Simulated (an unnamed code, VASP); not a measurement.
**One calculation of CsCl, two programs**

File INCAR:

```
PREC = Accurate
ENCUT = 500
EDIFF = 1E-6
ISMEAR = 0
SIGMA = 0.1
LREAL = False
LASPH = True
NELM = 120
ALGO = Normal
ISIF = 2
LWAVE = False
LCHARG = False
GGA = B5
ALDAX = 1.0
AGGAX = 1.0
AGGAC = 1.0
ALDAC = 0.0
NBANDS = 15
GGA_COMPAT = False
```

KPOINTS

```
regular mesh
0
Gamma
  4 4 4
```

Contents of POSCAR:

```
CsCl
1.0
    0.0000000000      3.5065508129      3.5065508129
    3.5065508129      0.0000000000      3.5065508129
    3.5065508129      3.5065508129      0.0000000000
Cs Cl
1 1
Direct
    0.0000000000      0.0000000000      0.0000000000
    0.5000000000      0.5000000000      0.5000000000
```

Input for the unnamed code:

```yaml
crystal:
  lattice:
    - [0.0, 3.5065508129, 3.5065508129]
    - [3.5065508129, 0.0, 3.5065508129]
    - [3.5065508129, 3.5065508129, 0.0]
  atoms:
    - { symbol: Cs, position: [0.0, 0.0, 0.0] }
    - { symbol: Cl, position: [0.5, 0.5, 0.5] }
basis:
  ecutwfc: 420
kpoints:
  mp_grid: { grid: [4, 4, 4] }
hamiltonian:
  xc: blyp
scf:
  occupations: { method: gaussian, width: 0.1 }
output:
  forces: true
  stress: true
  eigenvalues: true
```

Alike in both runs: task single point; functional BLYP; k mesh 4 × 4 × 4; occupations gaussian, width 0.1 eV; no spin polarisation.

|  | VASP | unnamed code |
| --- | --- | --- |
| version | VASP 6.6.1 | unnamed code |
| potentials or method | VASP PAW PBE potentials, release 64 (Cs_sv, Cl), cutoff 500 eV | scalar-relativistic, plane waves, PAW |
| valence electrons in the cell | 16 | 16 |

VASP gave:

| Item | Value |
| --- | --- |
| gap on the k mesh at the Fermi level (eV) | 4.90 |
| least direct gap on the mesh (eV) | 4.92 |
| pressure (GPa) | 1.2 |

Q: Which values does the unnamed code return?

A: gap on the k mesh at the Fermi level (eV): 4.89; least direct gap on the mesh (eV): 4.91; pressure (GPa): 1.2.

VASP's potentials were made for PBE, not for BLYP.

Neither program's run includes spin-orbit coupling.

Time and hardware:

- unnamed code: 2.3 s of wall time on 1 thread (processor not recorded), started by `dft run input.yaml --threads 1 --pin off --max-ram 1331MiB --backend cpu --events-out ev --progress --plain --runs-dir out`.

Each run was timed once on a host shared with other jobs, which can slow it. A run may also have computed things that aren't shown. The unnamed code was a development build. These times show the scale of the cost.
